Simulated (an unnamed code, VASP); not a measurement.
**Al2O3: VASP beside the unnamed code**

```
CELL_PARAMETERS angstrom
2.38025 1.37424 4.33187
-2.38025 1.37424 4.33187
0.00000 -2.74848 4.33187
ATOMIC_POSITIONS crystal
Al 0.35208 0.35208 0.35208
Al 0.14792 0.14792 0.14792
Al 0.64792 0.64792 0.64792
Al 0.85208 0.85208 0.85208
O 0.55646 0.94354 0.25000
O 0.25000 0.55646 0.94354
O 0.94354 0.25000 0.55646
O 0.44354 0.05646 0.75000
O 0.75000 0.44354 0.05646
O 0.05646 0.75000 0.44354
```

Alike in both runs: functional PBE; k mesh 8 × 8 × 8; occupations fermi-dirac, width 0.02 eV; no spin polarisation.

The unnamed code relaxed the structure, and its values are those at the end. VASP's run is a single point on that final structure, the one shown.

|  | VASP | unnamed code |
| --- | --- | --- |
| version | VASP 6.6.1 | unnamed code |
| potentials or method | VASP PAW PBE potentials, release 64 (Al, O) | plane-wave PAW, scalar-relativistic |
| plane-wave cutoff (eV) | 520 | 420 |
| valence electrons in the cell | 48 | 48 |

The unnamed code gave:

* gap on the k mesh at the Fermi level (eV): 6.22
* pressure (GPa): 7.3

Problem. Estimate VASP's values.

Solution. gap on the k mesh at the Fermi level (eV): 6.22; pressure (GPa): 7.2.

The unnamed code's warnings: stress scf threshold loose.

Run times:

- unnamed code: 46 s of wall time on 4 threads of an Intel Xeon at 2.5 GHz (Skylake/Cascade Lake), started by `dft run input.yaml --threads 4 --pin off --max-ram 8192MiB --backend cpu --events-out ev --progress --plain --runs-dir out`.

Each run was timed once on a host shared with other jobs, which can slow it. The unnamed code's time covers its whole relaxation, of 3 steps. The unnamed code was a development build.
